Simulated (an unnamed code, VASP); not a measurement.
Two plane-wave programs on MgO

The input INCAR:

```
SYSTEM = MgO
PREC = Accurate ; ENCUT = 600
EDIFF = 1E-6 ; ISMEAR = 0
SIGMA = 0.05 ; LREAL = .False.
LASPH = .True. ; NELM = 120
ALGO = Normal ; ISIF = 2
LWAVE = .False. ; LCHARG = .False.
GGA = CA ; NBANDS = 42
GGA_COMPAT = .False.
```

KPOINTS

```
regular mesh
0
Gamma
  6 6 6
  0 0 0
```

The input POSCAR:

```
MgO
1.0
    4.1607146133      0.0000000000      0.0000000000
    0.0000000000     -4.1607146133      0.0000000000
    0.0000000000      0.0000000000     -4.1607146133
Mg O
4 4
Direct
    0.0000000000      1.0000000000      1.0000000000
    0.5000000000      0.5000000000      1.0000000000
    0.5000000000      1.0000000000      0.5000000000
    0.0000000000      0.5000000000      0.5000000000
    0.5000000000      0.0000000000      0.0000000000
    0.0000000000      0.5000000000      0.0000000000
    0.0000000000      0.0000000000      0.5000000000
    0.5000000000      0.5000000000      0.5000000000
```

Input for the unnamed code:

```yaml
crystal:
  lattice:
    - [4.1607146133, 0.0, 0.0]
    - [0.0, -4.1607146133, 0.0]
    - [0.0, 0.0, -4.1607146133]
  atoms:
    - { symbol: Mg, position: [0.0, 1.0, 1.0] }
    - { symbol: Mg, position: [0.5, 0.5, 1.0] }
    - { symbol: Mg, position: [0.5, 1.0, 0.5] }
    - { symbol: Mg, position: [0.0, 0.5, 0.5] }
    - { symbol: O, position: [0.5, 0.0, 0.0] }
    - { symbol: O, position: [0.0, 0.5, 0.0] }
    - { symbol: O, position: [0.0, 0.0, 0.5] }
    - { symbol: O, position: [0.5, 0.5, 0.5] }
basis:
  ecutwfc: 420
kpoints:
  mp_grid: { grid: [6, 6, 6] }
hamiltonian:
  xc: lda
  pseudopotentials: { kind: paw, paw: { folder: soft_1 } }
scf:
  occupations: { method: gaussian, width: 0.05 }
output:
  forces: true
  stress: true
  eigenvalues: true
```

Alike in both runs: task single point; functional LDA; k mesh 6 × 6 × 6; occupations gaussian, width 0.05 eV; no spin polarisation.

```csv
,VASP,unnamed code
version,VASP 6.6.1,unnamed code
potentials or method,"VASP PAW LDA potentials, release 64 (Mg_sv, O), cutoff 600 eV","scalar-relativistic, plane waves, PAW"
valence electrons in the cell,64,64
```

|  | VASP | unnamed code | unnamed code less VASP |
| --- | --- | --- | --- |
| gap on the k mesh at the Fermi level (eV) | 5.05 | 5.03 | -0.018 |
| least direct gap on the mesh (eV) | 5.05 | 5.03 | -0.018 |

LDA's correlation is that of Perdew and Zunger in VASP and of Perdew and Wang (1992) in the unnamed code.

Noted on VASP's run: the cutoff is short for stress, so the pressure is rough.

How long it took:

|  | unnamed code | VASP |
| --- | --- | --- |
| wall time | 3.4 s | not given |
| run on | 2 threads | 1 core |
| processor | Arm Neoverse N1 | Intel Xeon Platinum 8259CL (Skylake/Cascade Lake) |
| launch command | `dft run input.yaml --threads 2 --pin off --max-ram 4096MiB --backend cpu --events-out ev --progress --plain --runs-dir out` | `mpirun -np 1 vasp_std > vasp.out` |

Each run was timed once on a shared host, so it is rough. A run may also have computed things that aren't shown. The unnamed code was a development build.
